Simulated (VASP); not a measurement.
A run of VASP 6.6.1:

Contents of INCAR:

```
SYSTEM = BN
PREC = Accurate
ENCUT = 520
EDIFF = 1E-8
ISMEAR = 0
SIGMA = 0.01
LREAL = .False.
LASPH = .True.
NELM = 100
ALGO = Normal
ISIF = 2
LWAVE = .False.
LCHARG = .True.
GGA = CA
NBANDS = 16
IBRION = 8
NSW = 1
LEPSILON = .True.
```

The input KPOINTS:

```
regular mesh
0
Gamma
  8 8 4
  0 0 0
```

POSCAR

```
BN
1.0
    2.4889415616      0.0000000000      0.0000000000
   -1.2444707808      2.1554866209      0.0000000000
    0.0000000000      0.0000000000      6.4944880073
B N
2 2
Direct
    0.3333333333      0.6666666667      0.2500000000
    0.6666666667      0.3333333333      0.7500000000
    0.3333333333      0.6666666667      0.7500000000
    0.6666666667      0.3333333333      0.2500000000
```

Potentials or basis: VASP PAW LDA potentials, release 64 (B, N).

Command:

```bash
$ cat potpaw_LDA.64/B/POTCAR potpaw_LDA.64/N/POTCAR > POTCAR
$ mpirun -np 1 vasp_std > vasp.out
```

Hardware: 1 thread of AMD EPYC 9R45 96-Core Processor (Zen 5) (shared host).

Problem. How long does it take, and how much memory?

Solution. Run time: 2.6 min on 1 thread of AMD EPYC 9R45 96-Core Processor (Zen 5), with other jobs on the host, peak memory 0.24 GiB. Counts: scf iterations 130, k points 30.
